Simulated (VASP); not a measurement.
Here is a VASP 6.6.1 calculation.

INCAR

```
SYSTEM = TiB2
ALGO = Normal ; EDIFF = 1E-8
ENCUT = 420 ; GGA = PS
GGA_COMPAT = .FALSE. ; ISIF = 2
ISMEAR = -1 ; LASPH = .TRUE.
LCHARG = .FALSE. ; LEFG = .TRUE.
LREAL = .FALSE. ; LWAVE = .FALSE.
NBANDS = 16 ; NELM = 120
PREC = Accurate ; SIGMA = 0.08
```

KPOINTS

```
k-points
0
G
  15 15 13
  0 0 0
```

POSCAR

```
TiB2
1.0
    2.9989062196      0.0000000000      0.0000000000
   -1.4994531098      2.5971289697      0.0000000000
    0.0000000000      0.0000000000      3.2284000000
Ti B
1 2
Direct
    0.0000000000      0.0000000000      0.0000000000
    0.3333333333      0.6666666667      0.5000000000
    0.6666666667      0.3333333333      0.5000000000
```

Potentials or basis: VASP PAW PBE potentials, release 64 (Ti_sv, B).

Command:

```sh
$ cat potpaw_PBE.64/Ti_sv/POTCAR potpaw_PBE.64/B/POTCAR > POTCAR
$ mpirun -np 1 vasp_std > vasp.out
```

**Question.** Estimate the pressure.

**Answer.** 0.6 GPa.

**Question.** Estimate the band gap on the k mesh.

**Answer.** Zero (bands 9 and 10 overlap by 0.46 eV).

Stress tensor (GPa, compression positive):
```
 3.39  0.00  0.00
 0.00  3.39  0.00
 0.00  0.00 -4.97
```

Caveat: the cell differs from its parent crystal (equal xx and yy strain of -1 %); the stress differs along the axes, from -5 to 3 GPa; without QUAD_EFG the Cq values of the log hold for a quadrupole moment of 1 mb, not for the nuclei; the PAW data sets were made with another functional, which shifts forces and pressure a little.

Cost: the VASP run behind this (3 atoms in its input) took 57 s (wall time) on one MPI rank of Intel Xeon 8481C. The host was shared, so the time is rough.
